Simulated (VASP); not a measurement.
Wanted: the native input for a VASP 6.6.1 run.

* Task: single point
* Functional: PBE
* Potentials or basis: VASP PAW PBE potentials, release 64 (Mo_sv, S)
* Cutoff: 520 eV
* k mesh: 1 × 6 × 6
* Occupations: gaussian, width 0.1 eV
* Spin: collinear spin
* Starting moments: [1.0, 0.0, 0.0] μB
* Dipole correction: no
* Further INCAR settings: ALGO = Normal; EDIFF = 1e-07; NBANDS = 24

The structure of MoS2 lies in POSCAR:

```
MoS2
1.0
   17.2808506800      0.0000000000      0.0000000000
    0.0000000000      1.6081342600      2.7382482800
    0.0000000000     -1.6081342600      2.7382482800
Mo S
1 2
Direct
    0.0000000000      0.0779682100      0.0779682100
    0.0714469000      0.2943492300      0.2943492300
    0.9285531000      0.2943492300      0.2943492300
```

These files were run (other wordings do the same):

INCAR

```
SYSTEM = MoS2
ALGO = Normal
EDIFF = 1E-7
ENCUT = 520
GGA = PE
ISIF = 2
ISMEAR = 0
ISPIN = 2
LASPH = .True.
LCHARG = .False.
LMAXMIX = 4
LORBIT = 11
LREAL = .False.
LWAVE = .False.
MAGMOM = 1 0 0
NBANDS = 24
NELM = 150
PREC = Accurate
SIGMA = 0.1
```

KPOINTS

```
k-points
0
Gamma
  1 6 6
  0 0 0
```

Potentials or basis: VASP PAW PBE potentials, release 64 (Mo_sv, S).

Command:

```sh
$ cat potpaw_PBE.64/Mo_sv/POTCAR potpaw_PBE.64/S/POTCAR > POTCAR
$ mpirun -np 1 vasp_std > vasp.out
```

It gave:

- Largest force: 35.527 eV/Å
- Band gap on the k mesh: zero (filled and empty bands overlap)
- Net moment: 0.00 μB per cell
- Valence electrons inside the program's atomic spheres: Mo 14.40; S 4.03

Caveat: the k points lie up to 0.38 Å⁻¹ apart; atoms lie so close that the PAW spheres overlap strongly, which falsifies energies and pressures; there is no dipole correction, which matters where the two faces differ.

Run time: 2.8 min on 1 thread of Intel(R) Xeon(R) Platinum 8488C (Sapphire Rapids), with other jobs on the host, peak memory 0.36 GiB.
